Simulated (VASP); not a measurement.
# GeSe (Pnma) in VASP: settings compared

The runs below take GeSe through relaxation of cell and atoms, single point, with r2SCAN+rVV10, PBE+D3(BJ), PBE.

All numbers are computed with VASP 6.6.1; they aren't measurements. Logs are shortened: lines on timing, memory, paths and dates and some standing lists are left out, and cuts for length are marked.

### Step 1. The cell of the first run

Symmetry: Pnma, No. 62, orthorhombic system. Conventional cell: a = 11.003 Å, b = 3.883 Å, c = 4.417 Å, α = 90.00°, β = 90.00°, γ = 90.00°. Within 3.5 Å of Ge (site symmetry m) lie 6 Se at 2.58 to 3.43 Å and 2 Ge at 3.50 Å. Within 3.5 Å of Se (site symmetry m) lie 6 Ge at 2.58 to 3.43 Å.

### Step 2. Relaxation of cell and atoms, r2SCAN+rVV10

Input file POSCAR:

```
GeSe
1.0
   11.0031141424      0.0000000000      0.0000000000
    0.0000000000      3.8828187288      0.0000000000
    0.0000000000      0.0000000000      4.4165994046
Ge Se
4 4
Direct
    0.1244977380      0.7500000000      0.8882318089
    0.6244977380      0.7500000000      0.6117681911
    0.3755022620      0.2500000000      0.3882318089
    0.8755022620      0.2500000000      0.1117681911
    0.8546979249      0.7500000000      0.5007117966
    0.3546979249      0.7500000000     -0.0007117966
    0.6453020751      0.2500000000      1.0007117966
    0.1453020751      0.2500000000      0.4992882034
```

Input file INCAR.step1:

```
  PREC = Accurate
  ENCUT = 550
  ISMEAR = -1
  SIGMA = 0.02
  LREAL = False
  LASPH = True
  NELM = 120
  GGA = PE
  ALGO = Normal
  EDIFF = 1E-5
  LWAVE = True
  LCHARG = False
  GGA_COMPAT = False
  IBRION = 2
  ISIF = 3
  EDIFFG = -0.005
  NELMIN = 4
  NSW = 100
  KPAR = 4
```

Input file INCAR.step2:

```
  PREC = Accurate
  ENCUT = 550
  EDIFF = 1E-7
  ISMEAR = -1
  SIGMA = 0.02
  LREAL = False
  LASPH = True
  NELM = 120
  ALGO = Normal
  ISIF = 3
  LWAVE = False
  LCHARG = False
  METAGGA = R2SCAN
  LMIXTAU = True
  LUSE_VDW = True
  IVDW_NL = 2
  BPARAM = 11.95
  CPARAM = 0.0093
  IBRION = 2
  NSW = 80
  EDIFFG = -0.005
  ISTART = 1
  GGA_COMPAT = False
  NELMIN = 4
  KPAR = 4
```

Input file KPOINTS:

```
Automatic mesh
0
Gamma
  2 6 6
```

Potentials or basis: VASP PAW PBE potentials, release 64 (Ge_d, Se).

Run with:

```bash
$ cat potpaw_PBE.64/Ge_d/POTCAR potpaw_PBE.64/Se/POTCAR > POTCAR
$ cp INCAR.step1 INCAR
$ mpirun -np 4 vasp_std > vasp.out
$ cp INCAR.step2 INCAR
$ mpirun -np 4 vasp_std > vasp.out
```

OUTCAR:

```text
PREC = Accurate
   ENCUT = 550
   EDIFF = 1E-7
   ISMEAR = -1
   LREAL = False
   LASPH = True
   NELM = 120
   ISIF = 3
   METAGGA = R2SCAN
   IVDW_NL = 2
   BPARAM = 11.95
   IBRION = 2
   NSW = 80
   EDIFFG = -0.005
   ISTART = 1
   NELMIN = 4

 ion  position               nearest neighbor table
   1  0.124  0.750  0.888-   6 2.58   8 2.60   8 2.60
   2  0.624  0.750  0.612-   5 2.58   7 2.60   7 2.60
   3  0.376  0.250  0.388-   8 2.58   6 2.60   6 2.60
   4  0.876  0.250  0.112-   7 2.58   5 2.60   5 2.60
   5  0.855  0.750  0.501-   2 2.58   4 2.60   4 2.60
   6  0.355  0.750  0.999-   1 2.58   3 2.60   3 2.60
   7  0.645  0.250  0.001-   4 2.58   2 2.60   2 2.60
   8  0.145  0.250  0.499-   3 2.58   1 2.60   1 2.60

  LATTYP: Found a simple orthorhombic cell.
 ALAT       =     3.8828187288
 B/A-ratio  =     1.1374724686
 C/A-ratio  =     2.8337954746

  Lattice vectors:

 A1 = (   0.0000000000,   3.8828187288,   0.0000000000)
 A2 = (   0.0000000000,   0.0000000000,   4.4165994046)
 A3 = (  11.0031141424,   0.0000000000,   0.0000000000)

Analysis of symmetry for initial positions (statically):
=====================================================================
 Subroutine PRICEL returns:
 Original cell was already a primitive cell.

 Routine SETGRP: Setting up the symmetry group for a
 simple orthorhombic supercell.

 Subroutine GETGRP returns: Found  8 space group operations
 (whereof  2 operations were pure point group operations)
 out of a pool of  8 trial point group operations.

The static configuration has the point symmetry S_2 .
 The point group associated with its full space group is D_2h.

Analysis of symmetry for dynamics (positions and initial velocities):
=====================================================================
 Subroutine PRICEL returns:
 Original cell was already a primitive cell.

 Routine SETGRP: Setting up the symmetry group for a
 simple orthorhombic supercell.

 Subroutine GETGRP returns: Found  8 space group operations
 (whereof  2 operations were pure point group operations)
 out of a pool of  8 trial point group operations.

The dynamic configuration has the point symmetry S_2 .
 The point group associated with its full space group is D_2h.

 Subroutine INISYM returns: Found  8 space group operations
 (whereof  2 operations are pure point group operations),
 and found     1 'primitive' translations

----------------------------------------------------------------------------------------

                                     Primitive cell

  volume of cell :     188.6908

  direct lattice vectors                    reciprocal lattice vectors
    11.003114142  0.000000000  0.000000000     0.090883361  0.000000000  0.000000000
     0.000000000  3.882818729  0.000000000     0.000000000  0.257544858  0.000000000
     0.000000000  0.000000000  4.416599405     0.000000000  0.000000000  0.226418543

  length of vectors
    11.003114142  3.882818729  4.416599405     0.090883361  0.257544858  0.226418543

  position of ions in fractional coordinates (direct lattice)
     0.124497738  0.750000000  0.888231809
     0.624497738  0.750000000  0.611768191
     0.375502262  0.250000000  0.388231809
     0.875502262  0.250000000  0.111768191
     0.854697925  0.750000000  0.500711797
     0.354697925  0.750000000  0.999288203
     0.645302075  0.250000000  0.000711797
     0.145302075  0.250000000  0.499288203

  ion indices of the primitive-cell ions
   primitive index   ion index
                 1           1
                 2           2
                 3           3
                 4           4
                 5           5
                 6           6
                 7           7
                 8           8

----------------------------------------------------------------------------------------

 KPOINTS: Automatic mesh

Automatic generation of k-mesh.
 Grid dimensions read from file:
 generate k-points for:    2    6    6

 Generating k-lattice:

  Cartesian coordinates                     Fractional coordinates (reciprocal lattice)
     0.045441681  0.000000000  0.000000000     0.500000000  0.000000000  0.000000000
     0.000000000  0.042924143  0.000000000     0.000000000  0.166666667  0.000000000
     0.000000000  0.000000000  0.037736424     0.000000000  0.000000000  0.166666667

  Length of vectors
     0.045441681  0.042924143  0.037736424

  Shift w.r.t. Gamma in fractional coordinates (k-lattice)
     0.000000000  0.000000000  0.000000000

 Subroutine IBZKPT returns following result:
 ===========================================

 Found     32 irreducible k-points:

 Following reciprocal coordinates:
            Coordinates               Weight
  0.000000  0.000000  0.000000      1.000000
  0.500000  0.000000  0.000000      1.000000
  0.000000  0.166667  0.000000      2.000000
  0.500000  0.166667  0.000000      2.000000
  0.000000  0.333333  0.000000      2.000000
  0.500000  0.333333  0.000000      2.000000
[... 16 lines left out ...]
  0.000000  0.500000  0.333333      2.000000
  0.500000  0.500000  0.333333      2.000000
 [... further k-points ...]
   k-points           NKPTS =     32   k-points in BZ     NKDIM =     32   number of bands    NBANDS=     48
   number of dos      NEDOS =    301   number of ions     NIONS =      8
   total plane-waves  NPLWV =  90720
   dimension x,y,z NGX =    84 NGY =   30 NGZ =   36
   dimension x,y,z NGXF=   168 NGYF=   60 NGZF=   72
   ions per type =               4   4
   NGX,Y,Z   is equivalent  to a cutoff of  12.69, 12.84, 13.55 a.u.
   NGXF,Y,Z  is equivalent  to a cutoff of  25.38, 25.69, 27.10 a.u.
 SYSTEM =  unknown system
   PREC   = accura    normal or accurate (medium, high low for compatibility)
   ISTART =      1    job   : 0-new  1-cont  2-samecut
   ICHARG =      0    charge: 1-file 2-atom 10-const
   ISPIN  =      1    spin polarized calculation?
   LNONCOLLINEAR =      F non collinear calculations
   LSORBIT =      F    spin-orbit coupling
   LASPH  =      T    aspherical Exc in radial PAW
   ENCUT  =  550.0 eV  40.42 Ry    6.36 a.u.  21.04  7.42  8.45*2*pi/ulx,y,z
   NELM   =    120;   NELMIN=  4; NELMDL=  0     # of ELM steps
   EDIFF  = 0.1E-06   stopping-criterion for ELM
   LREAL  =      F    real-space projection
   EDIFFG = -.5E-02   stopping-criterion for IOM
   NSW    =     80    number of steps for IOM
   IBRION =      2    ionic relax: 0-MD 1-quasi-New 2-CG
   NFREE  =      1    steps in history (QN), initial steepest desc. (CG)
   ISIF   =      3    stress and relaxation
   ISYM   =      2    0-nonsym 1-usesym 2-fastsym
   POTIM  = 0.5000    time-step for ionic-motion
   TEBEG  =    0.0;   TEEND  =   0.0 temperature during run
   PSTRESS=    0.0 pullay stress
   NELECT =      80.0000    total number of electrons
   NUPDOWN=      -1.0000    fix difference up-down
   EMIN   =  10.00;   EMAX   =-10.00  energy-range for DOS
   EFERMI =   0.00;   METHOD = LEGACY
   ISMEAR =    -1;   SIGMA  =   0.02  broadening in eV -4-tet -1-fermi 0-gaus
   EFERMI_NEDOS =   21; number of points for ismear=-14 and -15
   IALGO  =     38    algorithm
   IMIX   =      4    mixing-type and parameters
     AMIX     =   0.40;   BMIX     =  1.00
     AMIX_MAG =   1.60;   BMIX_MAG =  1.00
  volume/ion in A,a.u.               =      23.59       159.17
  Fermi-wavevector in a.u.,A,eV,Ry     =   1.229857  2.324093 20.579465  1.512548
  Thomas-Fermi vector in A             =   2.364728
   LORBIT       =      0    0 simple, 1 ext, 2 COOP (PROOUT), +10 PAW based schemes
   METAGGA = R2SCAN    functional components
   LHFCALC =     F    Hartree Fock is set to
   AEXX    =    0.0000 exact exchange contribution
   IVDW_NL    =     2    kernel type
   BPARAM     =11.9500
   IVDW    =     0    specifies the selected vdW correction
   LEPSILON=     F    determine dielectric tensor
   LRPA    =     F    only Hartree local field effects (RPA)
 conjugate gradient relaxation of ions
 non-spin polarized calculation
  energy-cutoff  :      550.00
  volume of cell :      188.69
 maximum number of plane-waves:      5562
   NGX = 43   NGY = 15   NGZ = 17

--------------------------------------- Ionic step        1  -------------------------------------------

 number of electron      80.0000085 magnetization

 Free energy of the ion-electron system (eV)
  ---------------------------------------------------
  ext. energy  EPLUGINS =         0.00000000
  ---------------------------------------------------
  free energy    TOTEN  =      -112.11225478 eV

  energy without entropy =     -112.11225478  energy(sigma->0) =     -112.11225478

------------------------ aborting loop because EDIFF is reached ----------------------------------------

  FORCE on cell =-STRESS in cart. coord.  units (eV):
  Direction    XX          YY          ZZ          XY          YZ          ZX
  --------------------------------------------------------------------------------------
  -------------------------------------------------------------------------------------
  Total       -1.1794843     -1.7267186     -1.0263418      0.0000000      0.0000000      0.0000000
  in kB      -10.0150245    -14.6616013     -8.7146882      0.0000000      0.0000000      0.0000000
  external PRESSURE =     -11.1304380 kB  Pullay stress =       0.0000000 kB
[... 107 lines left out ...]
  FREE ENERGIE OF THE ION-ELECTRON SYSTEM (eV)
  ---------------------------------------------------
  free  energy   TOTEN  =      -112.1336437337 eV

  energy  without entropy=     -112.1336437336  energy(sigma->0) =     -112.13364373

[... ionic steps 4 to 36 ...]

--------------------------------------- Ionic step       37  -------------------------------------------

 number of electron      79.9999984 magnetization

------------------------ aborting loop because EDIFF is reached ----------------------------------------
[... 79 lines left out ...]
--------------------------------------- Ionic step       39  -------------------------------------------

 number of electron      79.9999983 magnetization

 Free energy of the ion-electron system (eV)
  ---------------------------------------------------
  ext. energy  EPLUGINS =         0.00000000
  ---------------------------------------------------
  free energy    TOTEN  =      -112.15449874 eV

  energy without entropy =     -112.15449874  energy(sigma->0) =     -112.15449874

 E-fermi :   4.3477     XC(G=0): -10.4028

 val. band max:        3.8537821148   @ k =   0.0000   0.0000   0.0000
 cond. band min:       4.8589936701   @ k =   0.0000   0.0000   0.0000
 fundamental gap:      1.0052115553
 Fermi energy:         4.3476602009

 k-point     1 :       0.0000    0.0000    0.0000
  band No.  band energies     occupation
      1     -21.3608      2.00000
      2     -21.3582      2.00000
      3     -21.3553      2.00000
      4     -21.3543      2.00000
      5     -21.3541      2.00000
      6     -21.3534      2.00000
[... 1213 lines left out ...]
     47       7.8438      0.00000
     48       7.8438      0.00000

 [... further k-points ...]

------------------------ aborting loop because EDIFF is reached ----------------------------------------

  FORCE on cell =-STRESS in cart. coord.  units (eV):
  Direction    XX          YY          ZZ          XY          YZ          ZX
  --------------------------------------------------------------------------------------
  -------------------------------------------------------------------------------------
  Total        0.0367963      0.0389453      0.0118803      0.0000000      0.0000000      0.0000000
  in kB        0.3105635      0.3287009      0.1002707      0.0000000      0.0000000      0.0000000
  external PRESSURE =       0.2465117 kB  Pullay stress =       0.0000000 kB
[... 23 lines left out ...]
  FREE ENERGIE OF THE ION-ELECTRON SYSTEM (eV)
  ---------------------------------------------------
  free  energy   TOTEN  =      -112.1544987369 eV

  energy  without entropy=     -112.1544987369  energy(sigma->0) =     -112.15449874

 reached required accuracy - stopping structural energy minimisation
```

It took 2.1 h on 4 MPI ranks of Intel Xeon 6975P-C (Granite Rapids), shared host; peak memory 0.81 GiB.

Results:

* Free energy: -112.1545 eV
* Relaxed volume: 23.73 Å³/atom
* Relaxed cell: a = 10.990 Å, b = 3.803 Å, c = 4.542 Å, α = 90.00°, β = 90.00°, γ = 90.00°
* Space group after relaxing (to 0.1 Å): Pnma (No. 62)
* Energy gained by relaxing: 5.3 meV/atom
* Ionic steps: 39
* Pressure after relaxing: 0.0 GPa
* Largest force after relaxing: 0.004 eV/Å
* Band gap on the k mesh: 1.01 eV

Forces on the atoms (eV/Å):
```
Ge   0.001  0.000  0.004
Ge   0.001  0.000 -0.004
Ge  -0.001  0.000  0.004
Ge  -0.001  0.000 -0.004
Se  -0.001  0.000  0.000
Se  -0.001  0.000  0.000
Se   0.001  0.000  0.000
Se   0.001  0.000  0.000
```

The path:
```tsv
step	energy change (eV)	largest force (eV/Å)	pressure (GPa)	volume (Å³)
1	0.0000	0.2462	-1.11	188.69
2	-0.0191	0.0229	0.78	184.25
3	-0.0214	0.0792	0.29	185.33
4	-0.0259	0.0665	0.25	185.98
5	-0.0345	0.0381	0.16	187.76
6	-0.0363	0.0786	0.05	191.30
7	-0.0380	0.0474	0.09	189.87
8	-0.0383	0.0692	-0.26	191.49
9	-0.0398	0.0141	-0.10	190.71
10	-0.0402	0.0325	0.09	190.14
11	-0.0402	0.0302	0.07	190.21
12	-0.0405	0.0214	0.05	190.18
13	-0.0407	0.0218	0.01	190.12
14	-0.0407	0.0186	0.02	190.13
15	-0.0409	0.0179	-0.01	190.22
16	-0.0411	0.0180	-0.04	190.30
17	-0.0412	0.0203	-0.10	190.46
18	-0.0413	0.0153	-0.06	190.33
19	-0.0413	0.0138	-0.04	190.27
20	-0.0414	0.0209	0.00	190.15
21	-0.0415	0.0193	0.00	190.11
22	-0.0417	0.0144	0.02	189.97
23	-0.0418	0.0082	0.05	189.69
24	-0.0418	0.0074	0.05	189.75
25	-0.0418	0.0144	-0.02	189.90
26	-0.0418	0.0154	-0.04	189.93
27	-0.0419	0.0132	-0.02	189.91
28	-0.0419	0.0127	-0.01	189.90
29	-0.0420	0.0143	0.00	189.88
30	-0.0420	0.0075	0.00	189.85
31	-0.0420	0.0091	0.01	189.84
32	-0.0420	0.0086	-0.01	189.89
33	-0.0421	0.0125	-0.05	189.99
34	-0.0421	0.0119	-0.05	189.97
35	-0.0421	0.0102	-0.03	189.93
36	-0.0422	0.0071	-0.01	189.85
37	-0.0422	0.0065	0.01	189.81
38	-0.0422	0.0048	0.01	189.82
39	-0.0422	0.0037	0.02	189.83
```

Final structure:
```cif
data_structure
_symmetry_space_group_name_H-M 'P 1'
_symmetry_Int_Tables_number 1
_cell_length_a 10.9899
_cell_length_b 3.8031
_cell_length_c 4.5418
_cell_angle_alpha 90.000
_cell_angle_beta 90.000
_cell_angle_gamma 90.000
_cell_volume 189.83
loop_
_atom_site_label
_atom_site_type_symbol
_atom_site_fract_x
_atom_site_fract_y
_atom_site_fract_z
_atom_site_occupancy
Ge1 Ge 0.12468 0.75000 0.88612 1
Ge2 Ge 0.62468 0.75000 0.61388 1
Ge3 Ge 0.37532 0.25000 0.38612 1
Ge4 Ge 0.87532 0.25000 0.11388 1
Se1 Se 0.85155 0.75000 0.48734 1
Se2 Se 0.35155 0.75000 0.01266 1
Se3 Se 0.64845 0.25000 0.98734 1
Se4 Se 0.14845 0.25000 0.51266 1
```

Caveat: the PAW data sets were made with another functional, which shifts forces and pressure a little. A k mesh can miss the band edges.

(Continued in part 2 of 2.)
